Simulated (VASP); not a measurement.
A run of VASP 6.6.1:

File INCAR:

```
PREC = Accurate
ENCUT = 500
EDIFF = 1E-6
ISMEAR = -1
SIGMA = 0.05
LREAL = False
LASPH = True
NELM = 120
ALGO = Normal
ISIF = 2
LWAVE = False
LCHARG = False
GGA = PS
NBANDS = 16
GGA_COMPAT = False
```

KPOINTS

```
Automatic mesh
0
Gamma
  9 9 9
```

POSCAR

```
SiRu
1.0
    2.9354367128      0.0000000000      0.0000000000
    0.0000000000      2.9354367128      0.0000000000
    0.0000000000      0.0000000000      2.9354367128
Ru Si
1 1
Direct
    0.0000000000      0.0000000000      0.0000000000
    0.5000000000      0.5000000000      0.5000000000
```

Potentials or basis: VASP PAW PBE potentials, release 64 (Ru_pv, Si).

Run with:

```sh
$ cat potpaw_PBE.64/Ru_pv/POTCAR potpaw_PBE.64/Si/POTCAR > POTCAR
$ mpirun -np 1 vasp_std > vasp.out
```

Hardware: 1 thread of AMD EPYC 7R43 64-Core Processor (Zen 3) (shared host).

Estimate the wall time of this run.

Run time: 15 s on 1 thread of AMD EPYC 7R43 64-Core Processor (Zen 3), on a shared host, peak memory 0.1 GiB. Counts: scf iterations 12, k points 35.
